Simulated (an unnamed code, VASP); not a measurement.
**Ta2N in VASP and in the unnamed code**

```xyz
3
Lattice="3.1129 0.0000 0.0000 -1.5564 2.6958 0.0000 0.0000 0.0000 4.8698" Properties=species:S:1:pos:R:3 pbc="T T T"
Ta    0.0219    1.7601    1.2608
Ta    1.5391    0.8624    3.6142
N     0.0320    0.0200    0.0291
```

Change from the starting cell: atoms moved at random.

Alike in both runs: functional b88 exchange, pbe correlation; k mesh 10 × 10 × 6; occupations gaussian, width 0.025 eV; non-collinear spin.

```csv
,VASP,unnamed code
version,VASP 6.6.1,unnamed code
potentials or method,"VASP PAW PBE potentials, release 64 (Ta_pv, N)",unnamed-code PAW
plane-wave cutoff (eV),600,420
valence electrons in the cell,27,31
task,single point,band structure
```

The unnamed code gave:

* gap on the k mesh at the Fermi level (eV): none
* pressure (GPa): -1.7
* traceless stress, the component that is largest in VASP (GPa): 1.11
* rms of the force components (eV/Å): 0.388
* net moment per atom (μB): 0.00

**Question.** What did VASP give for the same quantities?

**Answer.** gap on the k mesh at the Fermi level (eV): none; pressure (GPa): -1.4; traceless stress, the component that is largest in VASP (GPa): 1.07; rms of the force components (eV/Å): 0.381; net moment per atom (μB): 0.00.

VASP's potentials were made for PBE, not for b88 exchange, pbe correlation. Atom by atom the forces differ by 0.024 eV/Å (rms over components). A gap of «none» marks a metal or a gap that the smearing closes. VASP's potentials hold 27 valence electrons a cell and the unnamed code's 31, so a difference there can come from the potentials and not from the codes.

Neither program's run includes spin-orbit coupling.

How long it took:

|  | VASP | unnamed code |
| --- | --- | --- |
| wall time | not given | 73 s |
| run on | 4 cores (one MPI rank each) | 2 threads |
| processor | Intel Xeon Platinum 8375C (Ice Lake) | Intel Xeon 6975P-C (Granite Rapids) |
| launch command | `mpirun -np 4 vasp_ncl > vasp.out` | `dft run input.yaml --threads 2 --pin off --max-ram 5120MiB --backend cpu --events-out ev --progress --plain --runs-dir out` |

Each time is that of a single run on a shared host, so it is rough. A time includes anything else that the run computed. The unnamed code was a development build.
